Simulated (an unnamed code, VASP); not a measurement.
Sn5As3: VASP beside the unnamed code

```
CELL_PARAMETERS angstrom
3.62589 0.00000 0.00000
0.00000 3.62589 0.00000
0.00000 0.00000 15.10731
ATOMIC_POSITIONS crystal
Sn 0.00000 0.00000 0.22825
Sn 0.50000 0.50000 0.61015
Sn 0.50000 0.50000 0.38985
Sn 0.00000 0.00000 0.77175
Sn 0.00000 0.00000 0.00000
As 0.50000 0.50000 0.12927
As 0.50000 0.50000 0.87073
As 0.00000 0.00000 0.50000
```

Change from the starting cell: species swapped into the Ti3Pd5 type (P4/mmm, No. 123).

Alike in both runs: functional PBE; k mesh 8 × 8 × 2; occupations gaussian, width 0.1 eV; no spin polarisation.

The unnamed code relaxed the structure, and its values are those at the end. VASP's run is a single point on that final structure, the one shown.

|  | VASP | unnamed code |
| --- | --- | --- |
| version | VASP 6.6.1 | unnamed code |
| potentials or method | VASP PAW PBE potentials, release 64 (Sn_d, As) | scalar-relativistic, plane waves, PAW |
| plane-wave cutoff (eV) | 520 | 420 |
| valence electrons in the cell | 85 | 115 |

|  | VASP | unnamed code | unnamed code less VASP |
| --- | --- | --- | --- |
| gap on the k mesh at the Fermi level (eV) | none | none | - |
| pressure (GPa) | 0.0 | 0.0 | 0.00 |

A gap of «none» marks a metal or a gap that the smearing closes. With one functional, cell and mesh, what is left measures potentials, basis and numerics. VASP's potentials hold 85 valence electrons a cell and the unnamed code's 115, so a difference there can come from the potentials and not from the codes.

How long it took:

- unnamed code: 61 s of wall time on 1 thread of an Intel Xeon 6975P-C (Granite Rapids), started by `dft run input.yaml --threads 1 --pin off --max-ram 2560MiB --backend cpu --events-out ev --progress --plain --runs-dir out`.

Each run was timed once on a host shared with other jobs, which can slow it. The unnamed code's time covers its whole relaxation, of 4 steps. The unnamed code was a development build. These times show the scale of the cost.
